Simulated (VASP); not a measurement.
# AgCl (P2_1/m) in VASP: a series of runs

The runs below take AgCl through single point, with PBE.

All numbers are computed with VASP 6.6.1; they aren't measurements. Logs are shortened: lines on timing, memory, paths and dates and some standing lists are left out, and cuts for length are marked.

### 1 The cell of the first run

The typed cell holds 4 atoms: a = 3.969 Å, b = 3.968 Å, c = 5.612 Å, α = 90.00°, β = 89.96°, γ = 90.00°.

### 2 Single point, PBE

INCAR reads:

```
PREC     = Accurate       # precision mode
ENCUT    = 520            # plane-wave cutoff, eV
EDIFF    = 1E-6           # SCF threshold, eV
ISMEAR   = 0              # smearing method
SIGMA    = 0.02           # smearing width, eV
LREAL    = F              # projectors in reciprocal space
LASPH    = T              # aspherical terms in the spheres
NELM     = 100            # most SCF steps
ALGO     = Normal         # electronic algorithm
ISIF     = 2              # what is computed and relaxed
LWAVE    = F              # write WAVECAR
LCHARG   = F              # write CHGCAR
GGA      = PE             # functional
NBANDS   = 26             # bands
```

KPOINTS reads:

```
regular mesh
0
Gamma
  8 8 6
```

POSCAR reads:

```
AgCl
1.0
    3.9643020236      0.0000000000      0.1970743489
    0.0000000000      3.9680551249      0.0000000000
   -0.2747307082      0.0000000000      5.6051095939
Ag Cl
2 2
Direct
    0.2503475459      0.2500000000      0.2503871636
    0.7496524541      0.7500000000      0.7496128364
    0.7499456740      0.7500000000      0.2497102132
    0.2500543260      0.2500000000      0.7502897868
```

Potentials or basis: VASP PAW PBE potentials, release 64 (Ag, Cl).

The run is started by

```bash
cat potpaw_PBE.64/Ag/POTCAR potpaw_PBE.64/Cl/POTCAR > POTCAR
mpirun -np 1 vasp_std > vasp.out
```

OUTCAR:

```text
PREC = Accurate
   ENCUT = 520
   EDIFF = 1E-6
   ISMEAR = 0
   LREAL = F
   LASPH = T
   NELM = 100
   ISIF = 2
   GGA = PE

 ion  position               nearest neighbor table
   1  0.250  0.250  0.250-   3 2.81   3 2.81   4 2.81   4 2.81   3 2.81   3 2.81
   2  0.750  0.750  0.750-   4 2.81   4 2.81   3 2.81   3 2.81   4 2.81   4 2.81
   3  0.750  0.750  0.250-   1 2.81   1 2.81   2 2.81   2 2.81   1 2.81   1 2.81
   4  0.250  0.250  0.750-   2 2.81   2 2.81   1 2.81   1 2.81   2 2.81   2 2.81

  LATTYP: Found a simple monoclinic cell.
 ALAT       =     3.9691975050
 B/A-ratio  =     0.9997121887
 C/A-ratio  =     1.4138471112
 COS(beta)  =    -0.0006962143

  Lattice vectors:

 A1 = (   3.9643020236,   0.0000000000,   0.1970743489)
 A2 = (   0.0000000000,  -3.9680551249,   0.0000000000)
 A3 = (   0.2747307082,   0.0000000000,  -5.6051095939)

Analysis of symmetry for initial positions (statically):
=====================================================================
 Subroutine PRICEL returns:
 Original cell was already a primitive cell.

 Routine SETGRP: Setting up the symmetry group for a
 simple monoclinic supercell.

 Subroutine GETGRP returns: Found  4 space group operations
 (whereof  2 operations were pure point group operations)
 out of a pool of  4 trial point group operations.

The static configuration has the point symmetry S_2 .
 The point group associated with its full space group is C_2h.

Analysis of symmetry for dynamics (positions and initial velocities):
=====================================================================
 Subroutine PRICEL returns:
 Original cell was already a primitive cell.

 Routine SETGRP: Setting up the symmetry group for a
 simple monoclinic supercell.

 Subroutine GETGRP returns: Found  4 space group operations
 (whereof  2 operations were pure point group operations)
 out of a pool of  4 trial point group operations.

The dynamic configuration has the point symmetry S_2 .
 The point group associated with its full space group is C_2h.

 Subroutine INISYM returns: Found  4 space group operations
 (whereof  2 operations are pure point group operations),
 and found     1 'primitive' translations

----------------------------------------------------------------------------------------

                                     Primitive cell

  volume of cell :      88.3864

  direct lattice vectors                    reciprocal lattice vectors
     3.964302024  0.000000000  0.197074349     0.251638070  0.000000000  0.012333872
     0.000000000  3.968055125  0.000000000     0.000000000  0.252012628  0.000000000
    -0.274730708  0.000000000  5.605109594    -0.008847536  0.000000000  0.177974988

  length of vectors
     3.969197505  3.968055125  5.611838426     0.251940157  0.252012628  0.178194767

  position of ions in fractional coordinates (direct lattice)
     0.250347546  0.250000000  0.250387164
     0.749652454  0.750000000  0.749612836
     0.749945674  0.750000000  0.249710213
     0.250054326  0.250000000  0.750289787

  ion indices of the primitive-cell ions
   primitive index   ion index
                 1           1
                 2           2
                 3           3
                 4           4

----------------------------------------------------------------------------------------

 KPOINTS: regular mesh

Automatic generation of k-mesh.
 Grid dimensions read from file:
 generate k-points for:    8    8    6

 Generating k-lattice:

  Cartesian coordinates                     Fractional coordinates (reciprocal lattice)
     0.031454759  0.000000000  0.001541734     0.125000000  0.000000000  0.000000000
     0.000000000  0.031501578  0.000000000     0.000000000  0.125000000  0.000000000
    -0.001474589  0.000000000  0.029662498    -0.000000000  0.000000000  0.166666667

  Length of vectors
     0.031492520  0.031501578  0.029699128

  Shift w.r.t. Gamma in fractional coordinates (k-lattice)
     0.000000000  0.000000000  0.000000000

 Subroutine IBZKPT returns following result:
 ===========================================

 Found    130 irreducible k-points:

 Following reciprocal coordinates:
            Coordinates               Weight
  0.000000  0.000000  0.000000      1.000000
  0.125000  0.000000  0.000000      2.000000
  0.250000  0.000000  0.000000      2.000000
  0.375000  0.000000  0.000000      2.000000
  0.500000  0.000000  0.000000      1.000000
  0.000000  0.125000  0.000000      2.000000
[... 16 lines left out ...]
  0.250000  0.500000  0.000000      2.000000
  0.375000  0.500000  0.000000      2.000000
 [... further k-points ...]
   k-points           NKPTS =    130   k-points in BZ     NKDIM =    130   number of bands    NBANDS=     26
   number of dos      NEDOS =    301   number of ions     NIONS =      4
   total plane-waves  NPLWV =  37800
   dimension x,y,z NGX =    30 NGY =   30 NGZ =   42
   dimension x,y,z NGXF=    60 NGYF=   60 NGZF=   84
   ions per type =               2   2
   NGX,Y,Z   is equivalent  to a cutoff of  12.57, 12.57, 12.44 a.u.
   NGXF,Y,Z  is equivalent  to a cutoff of  25.13, 25.14, 24.88 a.u.
 SYSTEM =  unknown system
   PREC   = accura    normal or accurate (medium, high low for compatibility)
   ISTART =      0    job   : 0-new  1-cont  2-samecut
   ICHARG =      2    charge: 1-file 2-atom 10-const
   ISPIN  =      1    spin polarized calculation?
   LNONCOLLINEAR =      F non collinear calculations
   LSORBIT =      F    spin-orbit coupling
   LASPH  =      T    aspherical Exc in radial PAW
   ENCUT  =  520.0 eV  38.22 Ry    6.18 a.u.   7.38  7.38 10.43*2*pi/ulx,y,z
   NELM   =    100;   NELMIN=  2; NELMDL= -5     # of ELM steps
   EDIFF  = 0.1E-05   stopping-criterion for ELM
   LREAL  =      F    real-space projection
   EDIFFG = 0.1E-04   stopping-criterion for IOM
   NSW    =      0    number of steps for IOM
   IBRION =     -1    ionic relax: 0-MD 1-quasi-New 2-CG
   NFREE  =      0    steps in history (QN), initial steepest desc. (CG)
   ISIF   =      2    stress and relaxation
   ISYM   =      2    0-nonsym 1-usesym 2-fastsym
   POTIM  = 0.5000    time-step for ionic-motion
   TEBEG  =    0.0;   TEEND  =   0.0 temperature during run
   PSTRESS=    0.0 pullay stress
   NELECT =      36.0000    total number of electrons
   NUPDOWN=      -1.0000    fix difference up-down
   EMIN   =  10.00;   EMAX   =-10.00  energy-range for DOS
   EFERMI =   0.00;   METHOD = LEGACY
   ISMEAR =     0;   SIGMA  =   0.02  broadening in eV -4-tet -1-fermi 0-gaus
   EFERMI_NEDOS =   21; number of points for ismear=-14 and -15
   IALGO  =     38    algorithm
   IMIX   =      4    mixing-type and parameters
     AMIX     =   0.40;   BMIX     =  1.00
     AMIX_MAG =   1.60;   BMIX_MAG =  1.00
  volume/ion in A,a.u.               =      22.10       149.12
  Fermi-wavevector in a.u.,A,eV,Ry     =   1.213521  2.293222 20.036380  1.472632
  Thomas-Fermi vector in A             =   2.348970
   LORBIT       =      0    0 simple, 1 ext, 2 COOP (PROOUT), +10 PAW based schemes
   GGA     = PE    functional components
   LHFCALC =     F    Hartree Fock is set to
   AEXX    =    0.0000 exact exchange contribution
   IVDW    =     0    specifies the selected vdW correction
   LEPSILON=     F    determine dielectric tensor
   LRPA    =     F    only Hartree local field effects (RPA)
 non-spin polarized calculation
 Gauss-broadening in eV      SIGMA  =   0.02
  energy-cutoff  :      520.00
  volume of cell :       88.39
 maximum number of plane-waves:      2409
 NGX is ok and might be reduce to    30

 number of electron      35.9999988 magnetization

 Free energy of the ion-electron system (eV)
  ---------------------------------------------------
  ext. energy  EPLUGINS =         0.00000000
  ---------------------------------------------------
  free energy    TOTEN  =       -10.80256123 eV

  energy without entropy =      -10.80256123  energy(sigma->0) =      -10.80256123

 E-fermi :   3.5218     XC(G=0):  -9.7801

 val. band max:        3.3764204737   @ k =   0.5000   0.0000   0.5000
 cond. band min:       4.2960566465   @ k =   0.0000   0.0000   0.0000
 fundamental gap:      0.9196361727
 Fermi energy:         3.5217758972

 k-point     1 :       0.0000    0.0000    0.0000
  band No.  band energies     occupation
      1     -11.5395      2.00000
      2     -11.1248      2.00000
      3      -0.6880      2.00000
      4       0.5052      2.00000
      5       0.5070      2.00000
      6       0.7784      2.00000
[... 18 lines left out ...]
     25      14.2483      0.00000
     26      14.7067      0.00000

 k-point     2 :       0.1250    0.0000    0.0000
  band No.  band energies     occupation
      1     -11.5029      2.00000
      2     -11.1168      2.00000
      3      -0.6529      2.00000
      4       0.0365      2.00000
      5       0.1948      2.00000
      6       0.4858      2.00000
[... 18 lines left out ...]
     25      14.1667      0.00000
     26      14.3141      0.00000

 k-point     3 :       0.2500    0.0000    0.0000
  band No.  band energies     occupation
      1     -11.4057      2.00000
      2     -11.1044      2.00000
      3      -0.5945      2.00000
      4      -0.5479      2.00000
      5      -0.2826      2.00000
      6      -0.1938      2.00000
[... 18 lines left out ...]
     25      13.1216      0.00000
     26      13.2677      0.00000

 k-point     4 :       0.3750    0.0000    0.0000
  band No.  band energies     occupation
      1     -11.2820      2.00000
      2     -11.1157      2.00000
      3      -1.0351      2.00000
      4      -0.8739      2.00000
      5      -0.4316      2.00000
      6      -0.3752      2.00000
[... 18 lines left out ...]
     25      12.2086      0.00000
     26      12.2208      0.00000

 k-point     5 :       0.5000    0.0000    0.0000
  band No.  band energies     occupation
      1     -11.1753      2.00000
      2     -11.1749      2.00000
      3      -1.1418      2.00000
      4      -1.1409      2.00000
      5      -0.4827      2.00000
      6      -0.4826      2.00000
[... 18 lines left out ...]
     25      11.8453      0.00000
     26      11.8454      0.00000

 k-point     6 :       0.0000    0.1250    0.0000
  band No.  band energies     occupation
      1     -11.5029      2.00000
      2     -11.1167      2.00000
      3      -0.6528      2.00000
      4       0.0375      2.00000
      5       0.1933      2.00000
      6       0.4865      2.00000
[... 427 lines left out ...]
 k-point    21 :       0.0000    0.5000    0.0000
  band No.  band energies     occupation
      1     -11.1748      2.00000
      2     -11.1748      2.00000
      3      -1.1413      2.00000
      4      -1.1413      2.00000
      5      -0.4840      2.00000
      6      -0.4840      2.00000
[... 18 lines left out ...]
     25      11.8418      0.00000
     26      11.8418      0.00000

 k-point    22 :       0.1250    0.5000    0.0000
  band No.  band energies     occupation
      1     -11.1676      2.00000
      2     -11.1676      2.00000
      3      -1.0700      2.00000
      4      -1.0700      2.00000
      5      -0.4133      2.00000
      6      -0.4133      2.00000
[... 18 lines left out ...]
     25      12.3018      0.00000
     26      12.3018      0.00000

 k-point    23 :       0.2500    0.5000    0.0000
  band No.  band energies     occupation
      1     -11.1500      2.00000
      2     -11.1500      2.00000
      3      -0.9070      2.00000
      4      -0.9070      2.00000
      5      -0.1764      2.00000
      6      -0.1764      2.00000
[... 18 lines left out ...]
     25      13.1346      0.00000
     26      13.1346      0.00000

 k-point    24 :       0.3750    0.5000    0.0000
  band No.  band energies     occupation
      1     -11.1323      2.00000
      2     -11.1323      2.00000
      3      -0.7530      2.00000
      4      -0.7530      2.00000
      5       0.2195      2.00000
      6       0.2195      2.00000
[... 18 lines left out ...]
     25      14.0854      0.00000
     26      14.0854      0.00000

 [... further k-points ...]
[... 5 lines left out ...]
  --------------------------------------------------------------------------------------
  -------------------------------------------------------------------------------------
  Total       -0.0790566     -0.0773624     -0.0770250      0.0000000      0.0000000     -0.0025399
  in kB       -1.4330562     -1.4023462     -1.3962289      0.0000000      0.0000000     -0.0460402
  external PRESSURE =      -1.4105438 kB  Pullay stress =       0.0000000 kB

 VOLUME and BASIS-vectors are now :
 -----------------------------------------------------------------------------
  energy-cutoff  :      520.00
  volume of cell :       88.39
      direct lattice vectors                 reciprocal lattice vectors
     3.964302024  0.000000000  0.197074349     0.251638070  0.000000000  0.012333872
     0.000000000  3.968055125  0.000000000     0.000000000  0.252012628  0.000000000
    -0.274730708  0.000000000  5.605109594    -0.008847536  0.000000000  0.177974988

 POSITION                                       TOTAL-FORCE (eV/Angst)
 -----------------------------------------------------------------------------------
      0.92366      0.99201      1.45278        -0.001707     -0.000000     -0.001318
      2.76591      2.97604      4.34940         0.001707      0.000000      0.001318
      2.90441      2.97604      1.54745         0.001793      0.000000      0.002752
      0.78516      0.99201      4.25474        -0.001793      0.000000     -0.002752
 -----------------------------------------------------------------------------------
    total drift:                                0.000000     -0.000000      0.000000

  FREE ENERGIE OF THE ION-ELECTRON SYSTEM (eV)
  ---------------------------------------------------
  free  energy   TOTEN  =       -10.8025612342 eV

  energy  without entropy=      -10.8025612342  energy(sigma->0) =      -10.80256123
```

Wall time 2.6 min (1 thread of Intel Xeon Platinum 8124M at 3.00GHz (Skylake/Cascade Lake), shared host); peak memory 0.36 GiB.

Results:

* Free energy: -10.8026 eV
* Pressure: -0.1 GPa
* Largest force: 0.003 eV/Å
* Band gap on the k mesh: 0.92 eV

Forces in eV/Å, atoms in the order of the input:
```
Ag  -0.002  0.000 -0.001
Ag   0.002  0.000  0.001
Cl   0.002  0.000  0.003
Cl  -0.002  0.000 -0.003
```

A k mesh can miss the band edges.

### 3 Single point, PBE

INCAR reads:

```
SYSTEM = AgCl
  PREC = Accurate
  ENCUT = 520
  EDIFF = 1E-6
  ISMEAR = 0
  SIGMA = 0.05
  LREAL = .FALSE.
  LASPH = .TRUE.
  NELM = 80
  ALGO = Normal
  ISIF = 2
  LWAVE = .FALSE.
  LCHARG = .FALSE.
  GGA = PE
  NBANDS = 46
```

KPOINTS reads:

```
Automatic mesh
0
G
  7 7 3
  0 0 0
```

POSCAR reads:

```
AgCl
1.0
   -3.9643020236      0.0000000000     -0.1970743489
    0.0000000000     -3.9680551249      0.0000000000
   -0.5494614165      0.0000000000     11.2102191878
Ag Cl
4 4
Direct
    0.7496524541      0.7500000000      0.1251935818
    0.7496524541      0.7500000000      0.6251935818
    0.2503475459      0.2500000000      0.3748064182
    0.2503475459      0.2500000000      0.8748064182
    0.2500543260      0.2500000000      0.1248551066
    0.2500543260      0.2500000000      0.6248551066
    0.7499456740      0.7500000000      0.3751448934
    0.7499456740      0.7500000000      0.8751448934
```

Potentials or basis: VASP PAW PBE potentials, release 64 (Ag, Cl).

The run is started by

```bash
cat potpaw_PBE.64/Ag/POTCAR potpaw_PBE.64/Cl/POTCAR > POTCAR
mpirun -np 1 vasp_std > vasp.out
```

Wall time 3.7 min (1 thread of Intel Xeon Platinum 8124M at 3.00GHz (Skylake/Cascade Lake), shared host); peak memory 0.42 GiB.

The run converged. Its results:

```yaml
Free_energy: -21.6050 eV
Pressure: -0.1 GPa
Largest_force: 0.003 eV/Å
Band_gap_on_the_k_mesh: 0.95 eV
```

Forces in eV/Å, atoms in the order of the input:
```
Ag  -0.002  0.000 -0.001
Ag  -0.002  0.000 -0.001
Ag   0.002  0.000  0.001
Ag   0.002  0.000  0.001
Cl   0.002  0.000  0.003
Cl   0.002  0.000  0.003
Cl  -0.002  0.000 -0.003
Cl  -0.002  0.000 -0.003
```

Levels at points of the mesh, in eV from the valence-band top:
```
           k point  band 33  band 34  band 35  band 36  band 37  band 38  band 39  band 40
(0.00, 0.00, 0.00)    -1.63    -1.63    -1.24    -1.23     0.95     2.47     3.39     3.39
```
